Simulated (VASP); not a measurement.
**HfSi (wurtzite type): single point with PBE**

HfSi (wurtzite type):

```
Hf Si
1.0
     4.42174    0.00000    0.00000
    -2.21087    3.82934    0.00000
     0.00000    0.00000    5.10404
Hf Si
2 2
Direct
  0.33333 0.66667 0.93800
  0.66667 0.33333 0.43800
  0.33333 0.66667 0.43800
  0.66667 0.33333 0.93800
```

```
Program             : VASP 6.6.1
Task                : single point
Functional          : PBE
Potentials or basis : VASP PAW PBE potentials, release 64 (Hf_pv, Si)
Cutoff              : 520 eV
k mesh              : 9 × 9 × 5
Occupations         : fermi-dirac, width 0.1 eV
Spin                : no spin polarisation
```

```yaml
Pressure: 11.1 GPa
Band_gap_on_the_k_mesh: zero (bands 14 and 15 overlap by 0.57 eV)
```

Stress tensor (GPa, compression positive):
```
11.03  0.00  0.00
 0.00 11.03  0.00
 0.00  0.00 11.24
```

Levels at points of the mesh, in eV from the Fermi level:
```tsv
k point	band 10	band 11	band 12	band 13	band 14	band 15	band 16	band 17	band 18	band 19
(0.00, 0.00, 0.00)	-1.71	-1.70	-1.47	-1.47	0.40	0.40	1.43	3.35	3.36	3.48
```

Wall time 64 s on 1 thread of Intel Xeon 8259CL, with other jobs on the host, peak memory 0.25 GiB.

Caveat: the cell stands under pressure; spin-orbit coupling is left out, which moves the levels of the heavy elements.
